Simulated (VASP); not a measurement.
**Al8N7 (a cell with a defect): single point with PBE**

The system is Al8N7 (a cell with a defect).

```
Al N
1.0
    -3.08100   -5.33645    0.00000
     4.62150   -2.66822    0.00000
     0.00000    0.00000    5.03100
Al N
8 7
Direct
  0.49914 0.33284 0.00843
  0.50542 0.66207 0.52670
  0.24966 0.84313 0.02582
  0.24845 0.17370 0.52008
  0.99371 0.32919 0.00391
  0.97780 0.66880 0.42882
  0.73552 0.85337 0.98689
  0.74316 0.15049 0.48095
  0.50044 0.33703 0.38757
  0.49181 0.66996 0.89862
  0.25740 0.83951 0.40812
  0.24743 0.17253 0.89575
  0.99448 0.31286 0.39237
  0.98592 0.67779 0.00439
  0.74583 0.17458 0.85471
```

```
Program                : VASP 6.6.1
Task                   : single point
Functional             : PBE
Potentials or basis    : VASP PAW PBE potentials, release 64 (Al, N)
Cutoff                 : 520 eV
k mesh                 : 1 × 1 × 1
Occupations            : gaussian, width 0.05 eV
Spin                   : collinear spin, zero start
Starting moments       : [0.0, 0.0, 0.0, 0.0, 0.0, 0.0, 0.0, 0.0, 0.0, 0.0, 0.0, 0.0, 0.0, 0.0, 0.0] μB
Dipole correction      : no
Further INCAR settings : ALGO = Normal; EDIFF = 1e-06; NBANDS = 46
```

- Pressure: 6.7 GPa
- Largest force: 0.176 eV/Å
- Net moment: -1.00 μB per cell
- Site moments: Al +0.00, -0.02, -0.01, -0.00, -0.04, -0.07, -0.03 (each value once); N -0.03, -0.01, +0.00, -0.07 (each value once) μB
- Valence electrons inside the program's atomic spheres: Al 0.81, 0.82, 0.78, 0.84 (each value once); N 3.86, 3.88, 3.81, 3.89, 3.87, 3.85 (each value once)

Forces on the atoms (eV/Å):
```
Al   0.036 -0.020 -0.020
Al   0.017 -0.063 -0.081
Al   0.014  0.069 -0.024
Al  -0.070  0.001 -0.033
Al   0.039  0.018  0.046
Al  -0.042 -0.029  0.039
Al  -0.040  0.007 -0.101
Al   0.012 -0.004  0.063
N    0.002 -0.005  0.001
N    0.009  0.030 -0.073
N   -0.002 -0.052 -0.033
N    0.021  0.007 -0.012
N   -0.059 -0.002  0.014
N    0.055  0.051  0.159
N    0.009 -0.005  0.055
```

Stress tensor (GPa, compression positive):
```
 7.84  1.79 -4.27
 1.79  7.17  1.33
-4.27  1.33  5.01
```

Levels at points of the mesh, in eV from the Fermi level:
Spin up:
```csv
k point,band 26,band 27,band 28,band 29,band 30,band 31,band 32,band 33
"(0.00, 0.00, 0.00)",-4.14,-3.92,-3.77,-3.44,0.59,1.23,1.45,2.05
```
Spin down:
| k point | band 26 | band 27 | band 28 | band 29 | band 30 | band 31 | band 32 | band 33 | band 34 | band 35 |
| --- | --- | --- | --- | --- | --- | --- | --- | --- | --- | --- |
| (0.00, 0.00, 0.00) | -4.31 | -3.95 | -3.80 | -3.50 | -0.28 | 1.11 | 1.26 | 1.92 | 2.49 | 2.80 |

Run time: 39 s on 1 thread of Intel Xeon 8481C, with other jobs on the host, peak memory 0.29 GiB.

Caveat: the k points lie up to 1.25 Å⁻¹ apart, too coarse for converged energies, forces and pressures.
